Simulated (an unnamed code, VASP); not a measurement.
# Sc3Al in VASP and in the unnamed code

Contents of INCAR:

```
SYSTEM = Sc3Al
PREC = Accurate
ENCUT = 520
EDIFF = 1E-6
ISMEAR = -1
SIGMA = 0.1
LREAL = .False.
LASPH = .True.
NELM = 60
ALGO = Normal
ISIF = 2
LWAVE = .False.
LCHARG = .False.
GGA = PS
NBANDS = 26
```

KPOINTS

```
regular mesh
0
Gamma
  4 4 4
  0 0 0
```

The input POSCAR:

```
Sc3Al
1.0
    4.4319900000      0.0000000000      0.0000000000
    0.0000000000      4.4319900000      0.0000000000
    0.0000000000      0.0000000000      4.4319900000
Sc Al
3 1
Direct
    0.4941600000      0.9989900000      0.4762500000
    0.9882300000      0.4777000000      0.5086300000
    0.4979181614      0.4830900000      0.9930900000
    0.0011500000      0.0057400000      0.9906200000
```

Input for the unnamed code:

```yaml
crystal:
  lattice:
    - [4.43199, 0.0, 0.0]
    - [0.0, 4.43199, 0.0]
    - [0.0, 0.0, 4.43199]
  atoms:
    - { symbol: Sc, position: [0.49416, 0.99899, 0.47625] }
    - { symbol: Sc, position: [0.98823, 0.4777, 0.50863] }
    - { symbol: Sc, position: [0.49791816139025585, 0.48309, 0.99309] }
    - { symbol: Al, position: [0.00115, 0.00574, 0.99062] }
basis:
  ecutwfc: 540.0
  xc_grid: 2
kpoints:
  mp_grid:
    grid: [4, 4, 4]
hamiltonian:
  xc: pbesol
scf:
  convergence:
    dr2_threshold: 1.0e-09
  occupations:
    method: fermi_dirac
    width: 0.1
output:
  forces: true
  stress: true
```

Alike in both runs: task single point; functional PBEsol; k mesh 4 × 4 × 4; occupations fermi-dirac, width 0.1 eV; no spin polarisation.

|  | VASP | unnamed code |
| --- | --- | --- |
| version | VASP 6.6.1 | unnamed code |
| potentials or method | VASP PAW PBE potentials, release 64 (Sc_sv, Al), cutoff 520 eV | plane waves, PAW |
| valence electrons in the cell | 36 | 36 |

```csv
,VASP,unnamed code,unnamed code less VASP
pressure (GPa),-2.0,-2.1,-0.07
"traceless stress, the component that is largest in VASP (GPa)",-0.31,-0.31,+0.002
rms of the force components (eV/Å),0.287,0.286,-0.0015
```

VASP's potentials were made for PBE, not for PBEsol. Atom by atom the forces differ by 0.002 eV/Å (rms over components). The unnamed code's warnings: stress scf threshold loose.
